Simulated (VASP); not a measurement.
Input of a VASP 6.6.1 run:

INCAR

```
PREC = Accurate
ENCUT = 500
EDIFF = 1E-6
ISMEAR = -1
SIGMA = 0.02
LREAL = F
LASPH = T
NELM = 120
ALGO = Normal
ISIF = 2
LWAVE = F
LCHARG = T
GGA = PE
LELF = T
LVHAR = T
NBANDS = 25
GGA_COMPAT = F
```

File KPOINTS:

```
regular mesh
0
Gamma
  6 6 6
```

The input POSCAR:

```
Zr
1.0
    5.0955209855      0.0000000000      0.0000000000
   -2.5477604927      4.4128506189      0.0000000000
    0.0000000000      0.0000000000      3.1793065081
Zr
3
Direct
    0.6666666667      0.3333333333      0.5000000000
    0.3333333333      0.6666666667      0.5000000000
    0.0000000000      0.0000000000      0.0000000000
```

Potentials or basis: VASP PAW PBE potentials, release 64 (Zr_sv).

Launch:

```sh
$ cat potpaw_PBE.64/Zr_sv/POTCAR > POTCAR
$ mpirun -np 1 vasp_std > vasp.out
```

Predict the pressure.

-2.8 GPa.

Predict the band gap on the k mesh.

zero (bands 18 and 19 overlap by 0.32 eV).

Stress tensor (GPa, compression positive):
```
-3.07  0.00  0.00
 0.00 -3.07  0.00
 0.00  0.00 -2.31
```

The PBE single point behind this (3 atoms in its input) needed 70 s (wall time) on one MPI rank of Intel Xeon 8481C. The host was shared with other jobs, which can slow a run.
